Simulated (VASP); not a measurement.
# CsAs3 (Immm) in VASP: a series of runs

The runs below take CsAs3 through single point, relaxation of cell and atoms, with PBE.

Program: VASP 6.6.1. These are calculated values, not measurements. Logs are shortened: lines on timing, memory, paths and dates and some standing lists are left out, and cuts for length are marked.

## (1) The cell of the first run

The structure is orthorhombic, space group Immm (No. 71). The conventional cell has a = 3.861 Å, b = 5.393 Å, c = 10.918 Å, α = 90.00°, β = 90.00°, γ = 90.00°. Within 4.4 Å of Cs (site symmetry mmm) lie 12 As at 3.32 to 3.79 Å and 2 Cs at 3.86 Å. As (site symmetry mm2) has 10 As at 3.28 to 3.89 Å and 4 Cs at 3.40 to 3.79 Å within 4.3 Å. As (site symmetry mmm) has 10 As at 3.28 to 3.89 Å and 4 Cs at 3.32 Å within 4.3 Å.

The cell was generated, and may not be a known phase.

## (2) Single point, PBE

Input file INCAR:

```
SYSTEM = CsAs3
PREC = Accurate
ENCUT = 520
EDIFF = 1E-7
ISMEAR = 0
SIGMA = 0.1
LREAL = .False.
LASPH = .True.
NELM = 80
ALGO = Normal
ISIF = 2
LWAVE = .False.
LCHARG = .False.
GGA = PE
NBANDS = 20
```

Input file KPOINTS:

```
Automatic mesh
0
Gamma
  6 6 6
  0 0 0
```

Input file POSCAR:

```
CsAs3
1.0
   -1.9306257100      2.6966186600      5.4591614400
    1.9306257100     -2.6966186600      5.4591614400
    1.9306257100      2.6966186600     -5.4591614400
Cs As
1 3
Direct
    0.5000000000      0.0000000000      0.5000000000
    0.7565909000      0.7565909000      0.0000000000
    0.2434091000      0.2434091000      0.0000000000
    0.0000000000      0.5000000000      0.5000000000
```

Potentials or basis: VASP PAW PBE potentials, release 64 (Cs_sv, As).

On the command line:

```console
$ cat potpaw_PBE.64/Cs_sv/POTCAR potpaw_PBE.64/As/POTCAR > POTCAR
$ mpirun -np 1 vasp_std > vasp.out
```

OUTCAR:

```text
SYSTEM = CsAs3
   PREC = Accurate
   ENCUT = 520
   EDIFF = 1E-7
   ISMEAR = 0
   LREAL = .False.
   LASPH = .True.
   NELM = 80
   ISIF = 2
   GGA = PE

 ion  position               nearest neighbor table
   1  0.500  0.000  0.500-
   2  0.757  0.757  0.000-
   3  0.243  0.243  0.000-
   4  0.000  0.500  0.500-

  LATTYP: Found a body centered orthorhombic cell.
 ALAT       =     3.8612514200
 B/A-ratio  =     1.3967589088
 C/A-ratio  =     2.8276643224

  Lattice vectors:

 A1 = (  -1.9306257100,   2.6966186600,   5.4591614400)
 A2 = (   1.9306257100,  -2.6966186600,   5.4591614400)
 A3 = (   1.9306257100,   2.6966186600,  -5.4591614400)

Analysis of symmetry for initial positions (statically):
=====================================================================
 Subroutine PRICEL returns:
 Original cell was already a primitive cell.

 Routine SETGRP: Setting up the symmetry group for a
 body centered orthorhombic supercell.

 Subroutine GETGRP returns: Found  8 space group operations
 (whereof  8 operations were pure point group operations)
 out of a pool of  8 trial point group operations.

The static configuration has the point symmetry D_2h.

Analysis of symmetry for dynamics (positions and initial velocities):
=====================================================================
 Subroutine PRICEL returns:
 Original cell was already a primitive cell.

 Routine SETGRP: Setting up the symmetry group for a
 body centered orthorhombic supercell.

 Subroutine GETGRP returns: Found  8 space group operations
 (whereof  8 operations were pure point group operations)
 out of a pool of  8 trial point group operations.

The dynamic configuration has the point symmetry D_2h.

 Subroutine INISYM returns: Found  8 space group operations
 (whereof  8 operations are pure point group operations),
 and found     1 'primitive' translations

----------------------------------------------------------------------------------------

                                     Primitive cell

  volume of cell :     113.6851

  direct lattice vectors                    reciprocal lattice vectors
    -1.930625710  2.696618660  5.459161440     0.000000000  0.185417392  0.091589158
     1.930625710 -2.696618660  5.459161440     0.258983395  0.000000000  0.091589158
     1.930625710  2.696618660 -5.459161440     0.258983395  0.185417392  0.000000000

  length of vectors
     6.387606082  6.387606082  6.387606082     0.206804698  0.274701606  0.318515318

  position of ions in fractional coordinates (direct lattice)
     0.500000000  0.000000000  0.500000000
     0.756590900  0.756590900  0.000000000
     0.243409100  0.243409100  0.000000000
     0.000000000  0.500000000  0.500000000

  ion indices of the primitive-cell ions
   primitive index   ion index
                 1           1
                 2           2
                 3           3
                 4           4

----------------------------------------------------------------------------------------

 KPOINTS: Automatic mesh

Automatic generation of k-mesh.
 Grid dimensions read from file:
 generate k-points for:    6    6    6

 Generating k-lattice:

  Cartesian coordinates                     Fractional coordinates (reciprocal lattice)
     0.000000000  0.030902899  0.015264860     0.166666667 -0.000000000  0.000000000
     0.043163899  0.000000000  0.015264860    -0.000000000  0.166666667  0.000000000
     0.043163899  0.030902899  0.000000000     0.000000000  0.000000000  0.166666667

  Length of vectors
     0.034467450  0.045783601  0.053085886

  Shift w.r.t. Gamma in fractional coordinates (k-lattice)
     0.000000000  0.000000000  0.000000000

 Subroutine IBZKPT returns following result:
 ===========================================

 Found     46 irreducible k-points:

 Following reciprocal coordinates:
            Coordinates               Weight
  0.000000  0.000000  0.000000      1.000000
  0.166667  0.000000  0.000000      4.000000
  0.333333  0.000000  0.000000      4.000000
  0.500000  0.000000  0.000000      2.000000
  0.000000  0.166667 -0.000000      4.000000
  0.166667  0.166667  0.000000      8.000000
[... 16 lines left out ...]
 -0.166667  0.166667  0.166667      2.000000
  0.166667  0.333333  0.166667      4.000000
 [... further k-points ...]
   k-points           NKPTS =     46   k-points in BZ     NKDIM =     46   number of bands    NBANDS=     20
   number of dos      NEDOS =    301   number of ions     NIONS =      4
   total plane-waves  NPLWV = 110592
   dimension x,y,z NGX =    48 NGY =   48 NGZ =   48
   dimension x,y,z NGXF=    96 NGYF=   96 NGZF=   96
   ions per type =               1   3
   NGX,Y,Z   is equivalent  to a cutoff of  12.49, 12.49, 12.49 a.u.
   NGXF,Y,Z  is equivalent  to a cutoff of  24.99, 24.99, 24.99 a.u.
 SYSTEM =  CsAs3
   PREC   = accura    normal or accurate (medium, high low for compatibility)
   ISTART =      0    job   : 0-new  1-cont  2-samecut
   ICHARG =      2    charge: 1-file 2-atom 10-const
   ISPIN  =      1    spin polarized calculation?
   LNONCOLLINEAR =      F non collinear calculations
   LSORBIT =      F    spin-orbit coupling
   LASPH  =      T    aspherical Exc in radial PAW
   ENCUT  =  520.0 eV  38.22 Ry    6.18 a.u.  11.88 11.88 11.88*2*pi/ulx,y,z
   NELM   =     80;   NELMIN=  2; NELMDL= -5     # of ELM steps
   EDIFF  = 0.1E-06   stopping-criterion for ELM
   LREAL  =      F    real-space projection
   EDIFFG = 0.1E-05   stopping-criterion for IOM
   NSW    =      0    number of steps for IOM
   IBRION =     -1    ionic relax: 0-MD 1-quasi-New 2-CG
   NFREE  =      0    steps in history (QN), initial steepest desc. (CG)
   ISIF   =      2    stress and relaxation
   ISYM   =      2    0-nonsym 1-usesym 2-fastsym
   POTIM  = 0.5000    time-step for ionic-motion
   TEBEG  =    0.0;   TEEND  =   0.0 temperature during run
   PSTRESS=    0.0 pullay stress
   NELECT =      24.0000    total number of electrons
   NUPDOWN=      -1.0000    fix difference up-down
   EMIN   =  10.00;   EMAX   =-10.00  energy-range for DOS
   EFERMI =   0.00;   METHOD = LEGACY
   ISMEAR =     0;   SIGMA  =   0.10  broadening in eV -4-tet -1-fermi 0-gaus
   EFERMI_NEDOS =   21; number of points for ismear=-14 and -15
   IALGO  =     38    algorithm
   IMIX   =      4    mixing-type and parameters
     AMIX     =   0.40;   BMIX     =  1.00
     AMIX_MAG =   1.60;   BMIX_MAG =  1.00
  volume/ion in A,a.u.               =      28.42       191.80
  Fermi-wavevector in a.u.,A,eV,Ry     =   0.974789  1.842085 12.928447  0.950214
  Thomas-Fermi vector in A             =   2.105277
   LORBIT       =      0    0 simple, 1 ext, 2 COOP (PROOUT), +10 PAW based schemes
   GGA     = PE    functional components
   LHFCALC =     F    Hartree Fock is set to
   AEXX    =    0.0000 exact exchange contribution
   IVDW    =     0    specifies the selected vdW correction
   LEPSILON=     F    determine dielectric tensor
   LRPA    =     F    only Hartree local field effects (RPA)
 non-spin polarized calculation
 Gauss-broadening in eV      SIGMA  =   0.10
  energy-cutoff  :      520.00
  volume of cell :      113.69
 maximum number of plane-waves:      3079
   NGX = 23   NGY = 23   NGZ = 23

 number of electron      24.0000000 magnetization

 Free energy of the ion-electron system (eV)
  ---------------------------------------------------
  ext. energy  EPLUGINS =         0.00000000
  ---------------------------------------------------
  free energy    TOTEN  =       -12.28315111 eV

  energy without entropy =      -12.26095157  energy(sigma->0) =      -12.27205134

 E-fermi :   2.9540     XC(G=0):  -9.4003

 val. band max:        2.9504373117   @ k =   0.3333   0.1667   0.0000
 cond. band min:       2.9556176800   @ k =  -0.3333  -0.1667   0.1667
 fundamental gap:      0.0051803683
 Fermi energy:         2.9539534356

 k-point     1 :       0.0000    0.0000    0.0000
  band No.  band energies     occupation
      1     -18.0038      2.00000
      2      -8.4242      2.00000
      3      -6.4149      2.00000
      4      -6.1482      2.00000
      5      -5.2707      2.00000
      6      -4.9947      2.00000
[... 12 lines left out ...]
     19       9.3583      0.00000
     20       9.5084      0.00000

 k-point     2 :       0.1667    0.0000    0.0000
  band No.  band energies     occupation
      1     -17.9996      2.00000
      2      -8.4133      2.00000
      3      -6.6892      2.00000
      4      -6.3343      2.00000
      5      -4.9266      2.00000
      6      -4.8307      2.00000
[... 12 lines left out ...]
     19       9.3588      0.00000
     20       9.8832      0.00000

 k-point     3 :       0.3333    0.0000    0.0000
  band No.  band energies     occupation
      1     -17.9914      2.00000
      2      -8.3726      2.00000
      3      -7.0419      2.00000
      4      -6.6898      2.00000
      5      -4.6626      2.00000
      6      -4.3176      2.00000
[... 12 lines left out ...]
     19       9.9326      0.00000
     20      10.6953      0.00000

 k-point     4 :       0.5000    0.0000    0.0000
  band No.  band energies     occupation
      1     -17.9872      2.00000
      2      -8.3389      2.00000
      3      -7.1861      2.00000
      4      -6.8584      2.00000
      5      -4.5327      2.00000
      6      -4.3093      2.00000
[... 12 lines left out ...]
     19       9.8098      0.00000
     20      10.8591      0.00000

 k-point     5 :       0.0000    0.1667   -0.0000
  band No.  band energies     occupation
      1     -17.9617      2.00000
      2      -8.2927      2.00000
      3      -6.4738      2.00000
      4      -6.0680      2.00000
      5      -5.1746      2.00000
      6      -4.9757      2.00000
[... 12 lines left out ...]
     19       9.8953      0.00000
     20      10.1871      0.00000
[... 353 lines left out ...]
      6      -4.9341      2.00000
[... 12 lines left out ...]
     19       9.4377      0.00000
     20       9.9210      0.00000

 k-point    22 :       0.3333    0.1667    0.1667
  band No.  band energies     occupation
      1     -17.8654      2.00000
      2      -7.5571      2.00000
      3      -6.9875      2.00000
      4      -6.4750      2.00000
      5      -5.3300      2.00000
      6      -4.9268      2.00000
[... 12 lines left out ...]
     19       9.4741      0.00000
     20       9.5752      0.00000

 k-point    23 :      -0.1667    0.1667    0.1667
  band No.  band energies     occupation
      1     -17.8759      2.00000
      2      -7.9893      2.00000
      3      -6.4088      2.00000
      4      -6.1623      2.00000
      5      -5.0652      2.00000
      6      -4.9530      2.00000
[... 12 lines left out ...]
     19       9.9868      0.00000
     20      10.5143      0.00000

 k-point    24 :       0.1667    0.3333    0.1667
  band No.  band energies     occupation
      1     -17.8250      2.00000
      2      -7.2879      2.00000
      3      -6.7928      2.00000
      4      -6.5514      2.00000
      5      -5.3858      2.00000
      6      -4.9539      2.00000
[... 12 lines left out ...]
     19       9.7961      0.00000
     20      10.0178      0.00000

 [... further k-points ...]
[... 5 lines left out ...]
  --------------------------------------------------------------------------------------
  -------------------------------------------------------------------------------------
  Total       -0.9459338     -0.2373612     -3.1482818     -0.0000000      0.0000000      0.0000000
  in kB      -13.3311548     -3.3451587    -44.3691018     -0.0000000      0.0000000      0.0000000
  external PRESSURE =     -20.3484718 kB  Pullay stress =       0.0000000 kB

 VOLUME and BASIS-vectors are now :
 -----------------------------------------------------------------------------
  energy-cutoff  :      520.00
  volume of cell :      113.69
      direct lattice vectors                 reciprocal lattice vectors
    -1.930625710  2.696618660  5.459161440     0.000000000  0.185417392  0.091589158
     1.930625710 -2.696618660  5.459161440     0.258983395  0.000000000  0.091589158
     1.930625710  2.696618660 -5.459161440     0.258983395  0.185417392  0.000000000

 POSITION                                       TOTAL-FORCE (eV/Angst)
 -----------------------------------------------------------------------------------
      0.00000      2.69662      0.00000         0.000000     -0.000000     -0.000000
      0.00000      0.00000      8.26070        -0.000000      0.000000      1.378842
      0.00000      0.00000      2.65762         0.000000     -0.000000     -1.378842
      1.93063      0.00000      0.00000         0.000000     -0.000000      0.000000
 -----------------------------------------------------------------------------------
    total drift:                               -0.000000     -0.000000      0.000000

  FREE ENERGIE OF THE ION-ELECTRON SYSTEM (eV)
  ---------------------------------------------------
  free  energy   TOTEN  =       -12.2831511069 eV

  energy  without entropy=      -12.2609515672  energy(sigma->0) =      -12.27205134
```

Wall time 2.5 min (1 thread of Intel Xeon Platinum 8488C (Sapphire Rapids), shared host); peak memory 0.35 GiB.

Results:

- Free energy: -12.2832 eV
- Pressure: -2.0 GPa
- Largest force: 1.379 eV/Å
- Band gap on the k mesh: zero (bands 12 and 13 overlap by 1.28 eV)

Forces in eV/Å, atoms in the order of the input:
```
Cs   0.000  0.000  0.000
As   0.000  0.000  1.379
As   0.000  0.000 -1.379
As   0.000  0.000  0.000
```

Stress tensor (GPa, compression positive):
```
-1.33  0.00  0.00
 0.00 -0.33  0.00
 0.00  0.00 -4.44
```

Caveat: spin-orbit coupling is left out, which moves the levels of the heavy elements; forces of over 1 eV/Å act on the atoms, so gaps and moduli don't describe the material at rest.

## (3) Single point, PBE

This run uses another cell than the first one, of 30.06 Å³/atom.

Input file INCAR:

```
PREC = Accurate ; ENCUT = 520
EDIFF = 1E-7 ; ISMEAR = 0
SIGMA = 0.1 ; LREAL = F
LASPH = T ; NELM = 100
ALGO = Normal ; ISIF = 2
LWAVE = F ; LCHARG = F
GGA = PE ; NBANDS = 20
```

Input file KPOINTS:

```
Automatic mesh
0
Gamma
  6 6 6
```

Input file POSCAR:

```
CsAs3
1.0
   -1.7509852374      3.3194169325      5.1725629595
    1.7509852374     -3.3194169325      5.1725629595
    1.7509852374      3.3194169325     -5.1725629595
Cs As
1 3
Direct
    0.5000000000      0.0000000000      0.5000000000
    0.8216995556      0.8216995556      0.0000000000
    0.1783004444      0.1783004444      0.0000000000
    0.0000000000      0.5000000000      0.5000000000
```

Potentials or basis: VASP PAW PBE potentials, release 64 (Cs_sv, As).

On the command line:

```console
$ cat potpaw_PBE.64/Cs_sv/POTCAR potpaw_PBE.64/As/POTCAR > POTCAR
$ mpirun -np 1 vasp_std > vasp.out
```

Wall time 2.3 min (1 thread of Intel Xeon Platinum 8488C (Sapphire Rapids), shared host); peak memory 0.36 GiB.

Results (log left out):

```yaml
Free_energy: -14.3672 eV
Pressure: 0.3 GPa
Largest_force: 0.033 eV/Å
Band_gap_on_the_k_mesh: zero (bands 12 and 13 overlap by 1.33 eV)
```

Forces in eV/Å, atoms in the order of the input:
```
Cs   0.000  0.000  0.000
As   0.000  0.000 -0.033
As   0.000  0.000  0.033
As   0.000  0.000  0.000
```

Stress tensor (GPa, compression positive):
```
0.18 0.00 0.00
0.00 0.46 0.00
0.00 0.00 0.23
```

Levels at points of the mesh, in eV from the Fermi level:
| k point | band 10 | band 11 | band 12 | band 13 | band 14 | band 15 |
| --- | --- | --- | --- | --- | --- | --- |
| (0.00, 0.00, 0.00) | -1.91 | -1.51 | 0.09 | 0.94 | 2.60 | 3.17 |
| (0.50, 0.00, 0.00) | -1.60 | -1.11 | 0.98 | 1.09 | 1.18 | 3.17 |
| (0.00, 0.50, 0.00) | -1.67 | -0.74 | -0.46 | -0.25 | 0.10 | 2.67 |
| (0.50, 0.50, 0.00) | -1.49 | -0.91 | -0.65 | -0.11 | -0.03 | 3.06 |
| (0.50, 0.50, 0.50) | -1.61 | -0.05 | 0.35 | 0.77 | 1.39 | 2.74 |

Caveat: spin-orbit coupling is left out, which moves the levels of the heavy elements.

[end of part 1 of 2]

The gap in the log of VASP goes by the Fermi energy; the results here count the filled bands.